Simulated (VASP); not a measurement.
Here is a VASP 6.6.1 calculation.

File INCAR:

```
PREC = Accurate
ENCUT = 520
EDIFF = 1E-6
ISMEAR = 0
SIGMA = 0.1
LREAL = F
LASPH = T
NELM = 100
ALGO = Normal
ISIF = 2
LWAVE = F
LCHARG = F
GGA = PE
NBANDS = 40
```

Contents of KPOINTS:

```
Automatic mesh
0
Gamma
  6 6 1
```

Contents of POSCAR:

```
CsTaSb2
1.0
    4.0065440183      0.0000000000      0.0000000000
   -2.0032720092      3.4697689012      0.0000000000
    0.0000000000      0.0000000000     18.3978268378
Cs Ta Sb
2 2 4
Direct
    0.3333333333      0.6666666667      0.7500000000
    0.6666666667      0.3333333333      0.2500000000
    0.0000000000      0.0000000000      0.5000000000
    0.0000000000      0.0000000000      0.0000000000
    0.3333333333      0.6666666667      0.4095122297
    0.6666666667      0.3333333333      0.9095122297
    0.6666666667      0.3333333333      0.5904877703
    0.3333333333      0.6666666667      0.0904877703
```

Potentials or basis: VASP PAW PBE potentials, release 64 (Cs_sv, Ta_pv, Sb).

Command:

```bash
$ cat potpaw_PBE.64/Cs_sv/POTCAR potpaw_PBE.64/Ta_pv/POTCAR potpaw_PBE.64/Sb/POTCAR > POTCAR
$ mpirun -np 1 vasp_std > vasp.out
```

Q: Predict the band gap on the k mesh.

A: Zero (bands 30 and 31 overlap by 0.53 eV).

Q: Estimate the pressure.

A: 0.0 GPa.

Stress tensor (GPa, compression positive):
```
0.01 0.00 0.00
0.00 0.01 0.00
0.00 0.00 0.09
```

Caveat: spin-orbit coupling is left out, which moves the levels of the heavy elements.

Run time: the PBE single point behind this (8 atoms in its input) took 54 s (wall time) on one MPI rank of Intel Xeon 6975P-C (Granite Rapids). The host was shared with other jobs, which can slow a run.
